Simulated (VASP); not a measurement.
# Zn7PdO8 (P3m1) in VASP: further runs

The runs below take Zn7PdO8 through single point, with PBEsol+U.

Everything below comes from runs of VASP 6.6.1. Logs are shortened: lines on timing, memory, paths and dates and some standing lists are left out, and cuts for length are marked.

**1. The cell of the first run**

Symmetry: P3m1, No. 156, trigonal system. Conventional cell: a = 6.499 Å, b = 6.499 Å, c = 5.204 Å, α = 90.00°, β = 90.00°, γ = 120.00°. Pd (site symmetry 3m) has 4 O at 2.11 to 2.14 Å within 2.8 Å. Zn (site symmetry m) has 4 O at 1.94 to 1.96 Å within 2.6 Å. Zn (site symmetry m) has 4 O at 1.95 to 1.97 Å within 2.6 Å. Within 2.6 Å of Zn (site symmetry 3m) lie 4 O at 1.97 Å. O (site symmetry 3m) has 3 Zn at 1.97 Å and 1 Pd at 2.11 Å within 2.6 Å. Within 2.6 Å of O (site symmetry m) lie 4 Zn at 1.96 to 1.97 Å. Within 2.6 Å of O (site symmetry m) lie 3 Zn at 1.94 to 1.95 Å and 1 Pd at 2.14 Å. O (site symmetry 3m) has 4 Zn at 1.96 to 1.97 Å within 2.6 Å.

**2. Single point, PBEsol+U, collinear spin**

File INCAR:

```
PREC = Accurate ; ENCUT = 520
EDIFF = 1E-7 ; ISMEAR = 0
SIGMA = 0.05 ; LREAL = Auto
LASPH = T ; NELM = 150
ALGO = Normal ; ISIF = 2
LWAVE = F ; LCHARG = F
ISPIN = 2 ; MAGMOM = -0.2 0.01 0.01 0.01 0 0 0 0 -0.14 0 0 0 0.1 0.1 0.1 0
LORBIT = 11 ; LMAXMIX = 4
LDAU = T ; LDAUTYPE = 2
LDAUL = 2 -1 -1 ; LDAUU = 2 0 0
LDAUJ = 0 0 0 ; LDAUPRINT = 1
GGA = PS ; NBANDS = 89
```

File KPOINTS:

```
regular mesh
0
Gamma
  3 3 3
```

File POSCAR:

```
Zn7PdO8
1.0
    6.4988000000      0.0000000000      0.0000000000
   -3.2494000000      5.6281259000      0.0000000000
    0.0000000000      0.0000000000      5.2038000000
Pd Zn O
1 7 8
Direct
    0.1666666667      0.3333333333      0.0055080751
    0.1625697746      0.8312848873      0.0021773686
    0.6687151127      0.3374302254      0.0021773686
    0.6687151127      0.8312848873      0.0021773686
    0.3364086065      0.1635913935      0.4987452301
    0.3364086065      0.6728172130      0.4987452301
    0.8271827870      0.1635913935      0.4987452301
    0.8333333333      0.6666666667      0.5005415688
    0.1666666667      0.3333333333      0.4101812877
    0.1645051593      0.8322525797      0.3793578361
    0.6677474203      0.3354948407      0.3793578361
    0.6677474203      0.8322525797      0.3793578361
    0.3467667830      0.1532332170      0.8734159128
    0.3467667830      0.6935335660      0.8734159128
    0.8064664340      0.1532332170      0.8734159128
    0.8333333333      0.6666666667      0.8794800252
```

Potentials or basis: VASP PAW PBE potentials, release 64 (Pd, Zn, O).

On the command line:

```console
$ cat potpaw_PBE.64/Pd/POTCAR potpaw_PBE.64/Zn/POTCAR potpaw_PBE.64/O/POTCAR > POTCAR
$ mpirun -np 1 vasp_std > vasp.out
```

OUTCAR:

```text
PREC = Accurate
   ENCUT = 520
   EDIFF = 1E-7
   ISMEAR = 0
   LREAL = Auto
   LASPH = T
   NELM = 150
   ISIF = 2
   ISPIN = 2
   LORBIT = 11
   GGA = PS

 ion  position               nearest neighbor table
   1  0.167  0.333  0.006-   9 2.11  13 2.14  15 2.14  14 2.14   5 3.20   7 3.20   6 3.20
   2  0.163  0.831  0.002-  14 1.94  13 1.94  16 1.96  10 1.96
   3  0.669  0.337  0.002-  13 1.94  15 1.94  16 1.96  11 1.96
   4  0.669  0.831  0.002-  14 1.94  15 1.94  16 1.96  12 1.96
   5  0.336  0.164  0.499-  13 1.95   9 1.97  11 1.97  10 1.97   1 3.20
   6  0.336  0.673  0.499-  14 1.95   9 1.97  12 1.97  10 1.97   1 3.20
   7  0.827  0.164  0.499-  15 1.95   9 1.97  11 1.97  12 1.97   1 3.20
   8  0.833  0.667  0.501-  12 1.97  10 1.97  11 1.97  16 1.97
   9  0.167  0.333  0.410-   5 1.97   7 1.97   6 1.97   1 2.11
  10  0.165  0.832  0.379-   2 1.96   6 1.97   5 1.97   8 1.97
  11  0.668  0.335  0.379-   3 1.96   5 1.97   7 1.97   8 1.97
  12  0.668  0.832  0.379-   4 1.96   6 1.97   7 1.97   8 1.97
  13  0.347  0.153  0.873-   3 1.94   2 1.94   5 1.95   1 2.14
  14  0.347  0.694  0.873-   4 1.94   2 1.94   6 1.95   1 2.14
  15  0.806  0.153  0.873-   3 1.94   4 1.94   7 1.95   1 2.14
  16  0.833  0.667  0.879-   4 1.96   2 1.96   3 1.96   8 1.97

  LATTYP: Found a hexagonal cell.
 ALAT       =     6.4988000000
 C/A-ratio  =     0.8007324429

  Lattice vectors:

 A1 = (   6.4988000000,   0.0000000000,   0.0000000000)
 A2 = (  -3.2494000000,   5.6281259000,   0.0000000000)
 A3 = (   0.0000000000,   0.0000000000,   5.2038000000)

Analysis of symmetry for initial positions (statically):
=====================================================================
 Subroutine PRICEL returns:
 Original cell was already a primitive cell.

 Routine SETGRP: Setting up the symmetry group for a
 hexagonal supercell.

 Subroutine GETGRP returns: Found  6 space group operations
 (whereof  2 operations were pure point group operations)
 out of a pool of 24 trial point group operations.

The static configuration has the point symmetry C_1h.
 The point group associated with its full space group is C_3v.

Analysis of symmetry for dynamics (positions and initial velocities):
=====================================================================
 Subroutine PRICEL returns:
 Original cell was already a primitive cell.

 Routine SETGRP: Setting up the symmetry group for a
 hexagonal supercell.

 Subroutine GETGRP returns: Found  6 space group operations
[... 207 lines left out ...]
  ---------------------------------------------------
  ext. energy  EPLUGINS =         0.00000000
  ---------------------------------------------------
  free energy    TOTEN  =       -76.69485640 eV

  energy without entropy =      -76.69146421  energy(sigma->0) =      -76.69316031

 E-fermi :   2.5241     XC(G=0): -11.3325

 val. band max:        2.4979022889   @ k =   0.0000   0.0000   0.0000
 cond. band min:       2.5308783688   @ k =   0.3333   0.3333   0.3333
 fundamental gap:      0.0329760799
 Fermi energy:         2.5241446800

 spin component 1

 k-point     1 :       0.0000    0.0000    0.0000
  band No.  band energies     occupation
      1     -16.4063      1.00000
      2     -15.7484      1.00000
      3     -15.7066      1.00000
      4     -15.7066      1.00000
      5     -15.6097      1.00000
      6     -15.5195      1.00000
[... 591 lines left out ...]
     82       9.9038      0.00000
     83      10.5094      0.00000
 Fermi energy:         2.5241446800

 spin component 2

 k-point     1 :       0.0000    0.0000    0.0000
  band No.  band energies     occupation
      1     -16.5307      1.00000
      2     -15.9492      1.00000
      3     -15.8369      1.00000
      4     -15.8369      1.00000
      5     -15.7727      1.00000
      6     -15.6257      1.00000
[... 591 lines left out ...]
     82       9.7943      0.00000
     83      10.4800      0.00000
 [bands above 83 left out]

------------------------ aborting loop because EDIFF is reached ----------------------------------------

  FORCE on cell =-STRESS in cart. coord.  units (eV):
  Direction    XX          YY          ZZ          XY          YZ          ZX
  --------------------------------------------------------------------------------------
  -------------------------------------------------------------------------------------
  Total        3.8065145      3.8065145      4.2149541      0.0000000      0.0000000      0.0000000
  in kB       32.0420652     32.0420652     35.4801835      0.0000000      0.0000000      0.0000000
  external PRESSURE =      33.1881046 kB  Pullay stress =       0.0000000 kB

 VOLUME and BASIS-vectors are now :
 -----------------------------------------------------------------------------
  energy-cutoff  :      520.00
  volume of cell :      190.33
      direct lattice vectors                 reciprocal lattice vectors
     6.498800000  0.000000000  0.000000000     0.153874561  0.088839519  0.000000000
    -3.249400000  5.628125900  0.000000000     0.000000000  0.177679039  0.000000000
     0.000000000  0.000000000  5.203800000     0.000000000  0.000000000  0.192167262

 POSITION                                       TOTAL-FORCE (eV/Angst)
 -----------------------------------------------------------------------------------
      0.00000      1.87604      0.02866         0.000000     -0.000000     -0.066604
     -1.64467      4.67858      0.01133        -0.012948     -0.007475      0.022169
      3.24940      1.89910      0.01133         0.000000      0.014951      0.022169
      1.64467      4.67858      0.01133         0.012948     -0.007475      0.022169
      1.65468      0.92071      2.59537         0.010326     -0.005962     -0.006458
      0.00000      3.78670      2.59537         0.000000      0.011924     -0.006458
[... 8 lines left out ...]
      4.74315      0.86242      4.54508         0.222711      0.128582      0.073060
      3.24940      3.75208      4.57664         0.000000     -0.000000     -0.005771
 -----------------------------------------------------------------------------------
    total drift:                                0.000015     -0.000008     -0.011382

  FREE ENERGIE OF THE ION-ELECTRON SYSTEM (eV)
  ---------------------------------------------------
  free  energy   TOTEN  =       -76.6948564008 eV

  energy  without entropy=      -76.6914642136  energy(sigma->0) =      -76.69316031

 total charge

# of ion       s       p       d       tot
------------------------------------------
    1        0.361   0.434   8.507   9.303
    2        0.475   0.531   9.910  10.916
    3        0.475   0.531   9.910  10.916
    4        0.475   0.531   9.910  10.916
    5        0.469   0.511   9.905  10.886
    6        0.469   0.511   9.905  10.886
[... 8 lines left out ...]
   15        1.554   3.416   0.000   4.970
   16        1.545   3.446   0.000   4.991
--------------------------------------------------
tot         16.055  31.501  77.858 125.414

 magnetization (x)

# of ion       s       p       d       tot
------------------------------------------
    1        0.001  -0.054  -1.174  -1.227
    2        0.002   0.002  -0.015  -0.011
    3        0.002   0.002  -0.015  -0.011
    4        0.002   0.002  -0.015  -0.011
    5        0.001   0.000  -0.011  -0.010
    6        0.001   0.000  -0.011  -0.010
[... 8 lines left out ...]
   15       -0.004  -0.163   0.000  -0.167
   16        0.000  -0.001   0.000  -0.001
--------------------------------------------------
tot         -0.007  -0.696  -1.253  -1.956
```

OSZICAR:

```text
N       E                     dE             d eps       ncg     rms          rms(c)
DAV:   1     0.177843234312E+04    0.17784E+04   -0.64129E+04  2492   0.225E+03
DAV:   2     0.282468207729E+03   -0.14960E+04   -0.13964E+04  2492   0.599E+02
DAV:   3    -0.558061745058E+02   -0.33827E+03   -0.32229E+03  2656   0.239E+02
[... 12 lines left out ...]
DAV:  16    -0.766948557900E+02   -0.67207E-05   -0.40309E-05  3152   0.650E-02    0.138E-02
DAV:  17    -0.766948564444E+02   -0.65445E-06   -0.12061E-05  3216   0.204E-02    0.714E-03
DAV:  18    -0.766948566777E+02   -0.23325E-06   -0.16550E-06  2816   0.106E-02    0.329E-03
DAV:  19    -0.766948564656E+02    0.21203E-06   -0.68820E-07  3064   0.686E-03    0.159E-03
DAV:  20    -0.766948564008E+02    0.64894E-07   -0.16365E-07  1453   0.347E-03
   1 F= -.76694856E+02 E0= -.76693160E+02  d E =-.339219E-02  mag=    -2.0735
```

Run time: 9.6 min. Hardware: 1 thread of Intel Xeon Platinum 8259CL at 2.50GHz (Skylake/Cascade Lake), shared host; peak memory 0.45 GiB.

What came out:

```
Free energy                                           : -76.6949 eV
Pressure                                              : 3.3 GPa
Largest force                                         : 0.267 eV/Å
Net moment                                            : -2.07 μB per cell
Site moments                                          : Pd -1.23; Zn -0.01, -0.00 (each value once); O -0.16, -0.00, -0.17 (each value once) μB
Valence electrons inside the program's atomic spheres : Pd 9.30; Zn 10.92, 10.89, 10.88 (each value once); O 4.96, 4.99, 4.97 (each value once)
```

Forces on the atoms (eV/Å):
```
Pd   0.000  0.000 -0.067
Zn  -0.013 -0.007  0.022
Zn   0.000  0.015  0.022
Zn   0.013 -0.007  0.022
Zn   0.010 -0.006 -0.006
Zn   0.000  0.012 -0.006
Zn  -0.010 -0.006 -0.006
Zn   0.000  0.000 -0.001
O    0.000  0.000 -0.156
O   -0.002 -0.001 -0.012
O    0.000  0.002 -0.012
O    0.002 -0.001 -0.012
O   -0.223  0.129  0.073
O    0.000 -0.257  0.073
O    0.223  0.129  0.073
O    0.000  0.000 -0.006
```

Eigenvalues of the final occupation matrices:
| site | spin | trace | eigenvalues |
| --- | --- | --- | --- |
| site 1 d | 1 | 3.69 | 0.36 0.70 0.70 0.96 0.96 |
| site 1 d | 2 | 4.86 | 0.96 0.96 0.98 0.98 0.98 |

Caveat: the k points lie up to 0.40 Å⁻¹ apart; the PAW data sets were made with another functional, which shifts forces and pressure a little.

**3. Single point, PBEsol+U, collinear spin**

File INCAR:

```
ALGO = Normal ; EDIFF = 1E-6
ENCUT = 520 ; GGA = PS
ISIF = 2 ; ISMEAR = 0
ISPIN = 2 ; LASPH = True
LCHARG = False ; LDAU = True
LDAUJ = 0 0 0 ; LDAUL = 2 -1 -1
LDAUPRINT = 1 ; LDAUTYPE = 2
LDAUU = 2 0 0 ; LMAXMIX = 4
LORBIT = 11 ; LREAL = Auto
LUSENCCL = False ; LWAVE = False
MAGMOM = 1.09 0.02 0.02 0.02 0.01 0.01 0.01 0 0.19 0 0 0 0.19 0.2 0.19 0 ; NBANDS = 89
NELM = 150 ; PREC = Accurate
SIGMA = 0.05
```

File KPOINTS:

```
k-points
0
Gamma
  3 3 3
```

POSCAR is that of step 2.

Potentials or basis: VASP PAW PBE potentials, release 64 (Pd, Zn, O).

On the command line:

```console
$ cat potpaw_PBE.64/Pd/POTCAR potpaw_PBE.64/Zn/POTCAR potpaw_PBE.64/O/POTCAR > POTCAR
$ mpirun -np 1 vasp_std > vasp.out
```

Run time: 2.5 min. Hardware: 1 × NVIDIA H100 80GB with 1 thread of AMD EPYC 7R13 (Zen 3), shared host; peak memory 1.5 GiB.

Results (log left out):

```yaml
Free_energy: -76.6949 eV
Pressure: 3.3 GPa
Largest_force: 0.268 eV/Å
Net_moment: 2.07 μB per cell
Site_moments: Pd +1.23; Zn +0.01, +0.00 (each value once); O +0.16, +0.00, +0.17 (each value once) μB
Valence_electrons_inside_the_program's_atomic_spheres: Pd 9.30; Zn 10.92, 10.89, 10.88 (each value once); O 4.96, 4.99, 4.97 (each value once)
```

Forces in eV/Å, atoms in the order of the input:
```
Pd   0.000 -0.001 -0.067
Zn  -0.013 -0.008  0.022
Zn   0.000  0.015  0.022
Zn   0.013 -0.008  0.022
Zn   0.010 -0.006 -0.007
Zn   0.000  0.012 -0.006
Zn  -0.010 -0.006 -0.007
Zn   0.000  0.000 -0.001
O    0.000  0.000 -0.157
O   -0.002 -0.001 -0.012
O    0.000  0.002 -0.012
O    0.002 -0.001 -0.012
O   -0.224  0.128  0.073
O    0.000 -0.256  0.073
O    0.224  0.128  0.073
O    0.000  0.000 -0.006
```

Stress tensor (GPa, compression positive):
```
3.17 0.00 0.00
0.00 3.18 0.00
0.00 0.00 3.52
```

Levels at points of the mesh, in eV from the Fermi level:
Spin up:
```csv
k point,band 69,band 70,band 71,band 72,band 73,band 74,band 75,band 76
"(0.00, 0.00, 0.00)",-1.25,-0.77,-0.35,-0.35,-0.09,4.38,4.99,4.99
```
Spin down:
| k point | band 66 | band 67 | band 68 | band 69 | band 70 | band 71 | band 72 | band 73 | band 74 | band 75 |
| --- | --- | --- | --- | --- | --- | --- | --- | --- | --- | --- |
| (0.00, 0.00, 0.00) | -1.29 | -1.27 | -1.12 | -1.12 | -0.03 | 0.28 | 0.43 | 0.43 | 4.40 | 5.03 |

Eigenvalues of the final occupation matrices:
| site | spin | trace | eigenvalues |
| --- | --- | --- | --- |
| site 1 d | 1 | 4.86 | 0.96 0.96 0.98 0.98 0.98 |
| site 1 d | 2 | 3.69 | 0.36 0.70 0.70 0.96 0.96 |

Caveat: the k points lie up to 0.40 Å⁻¹ apart; the PAW data sets were made with another functional, which shifts forces and pressure a little.

**4. Single point, PBEsol+U, collinear spin**

File INCAR:

```
SYSTEM = Zn7PdO8
ALGO = Normal
EDIFF = 1E-6
ENCUT = 520
GGA = PS
ISIF = 2
ISMEAR = 0
ISPIN = 2
LASPH = .TRUE.
LCHARG = .FALSE.
LDAU = .TRUE.
LDAUJ = 0 0 0
LDAUL = 2 -1 -1
LDAUPRINT = 1
LDAUTYPE = 2
LDAUU = 2 0 0
LMAXMIX = 4
LORBIT = 11
LREAL = Auto
LUSENCCL = .FALSE.
LWAVE = .FALSE.
MAGMOM = 1.1 0.01 0.02 0.01 0.01 0.01 0.01 0 0.19 0 0 0 0.2 0.17 0.2 0
NBANDS = 89
NELM = 150
PREC = Accurate
SIGMA = 0.05
```

File KPOINTS:

```
k-points
0
G
  3 3 3
  0 0 0
```

POSCAR is that of step 3.

On the command line:

```console
$ cat potpaw_PBE.64/Pd/POTCAR potpaw_PBE.64/Zn/POTCAR potpaw_PBE.64/O/POTCAR > POTCAR
$ mpirun -np 1 vasp_std > vasp.out
```

It took 2.4 min on 1 × NVIDIA H100 80GB with 1 thread of AMD EPYC 7R13 (Zen 3), shared host; peak memory 1.5 GiB.

Results (log left out):

```
Free energy                                           : -76.6949 eV
Pressure                                              : 3.3 GPa
Largest force                                         : 0.268 eV/Å
Net moment                                            : 2.07 μB per cell
Site moments                                          : Pd +1.23; Zn +0.01, +0.00 (each value once); O +0.16, +0.00, +0.17 (each value once) μB
Valence electrons inside the program's atomic spheres : Pd 9.30; Zn 10.92, 10.89, 10.88 (each value once); O 4.96, 4.99, 4.97 (each value once)
```

Forces on the atoms (eV/Å):
```
Pd   0.000  0.000 -0.067
Zn  -0.013 -0.007  0.022
Zn   0.000  0.015  0.022
Zn   0.013 -0.007  0.022
Zn   0.010 -0.006 -0.006
Zn   0.000  0.012 -0.007
Zn  -0.010 -0.006 -0.006
Zn   0.000  0.000 -0.001
O    0.000  0.000 -0.157
O   -0.001 -0.001 -0.012
O    0.000  0.002 -0.012
O    0.001 -0.001 -0.012
O   -0.222  0.129  0.073
O    0.000 -0.258  0.073
O    0.222  0.129  0.073
O    0.000  0.000 -0.006
```

Stress tensor (GPa, compression positive):
```
3.18 0.00 0.00
0.00 3.18 0.00
0.00 0.00 3.53
```

Levels at points of the mesh, in eV from the Fermi level:
Spin up:
| k point | band 69 | band 70 | band 71 | band 72 | band 73 | band 74 | band 75 | band 76 |
| --- | --- | --- | --- | --- | --- | --- | --- | --- |
| (0.00, 0.00, 0.00) | -1.25 | -0.77 | -0.35 | -0.35 | -0.09 | 4.38 | 4.99 | 4.99 |
Spin down:
```csv
k point,band 66,band 67,band 68,band 69,band 70,band 71,band 72,band 73,band 74,band 75
"(0.00, 0.00, 0.00)",-1.29,-1.27,-1.12,-1.12,-0.03,0.28,0.43,0.43,4.40,5.03
```

Eigenvalues of the final occupation matrices:
```tsv
site	spin	trace	eigenvalues
site 1 d	1	4.86	0.96 0.96 0.98 0.98 0.98
site 1 d	2	3.69	0.36 0.70 0.70 0.96 0.96
```

Caveat: the k points lie up to 0.40 Å⁻¹ apart; the PAW data sets were made with another functional, which shifts forces and pressure a little.

(Part 1 of 2 ends here.)
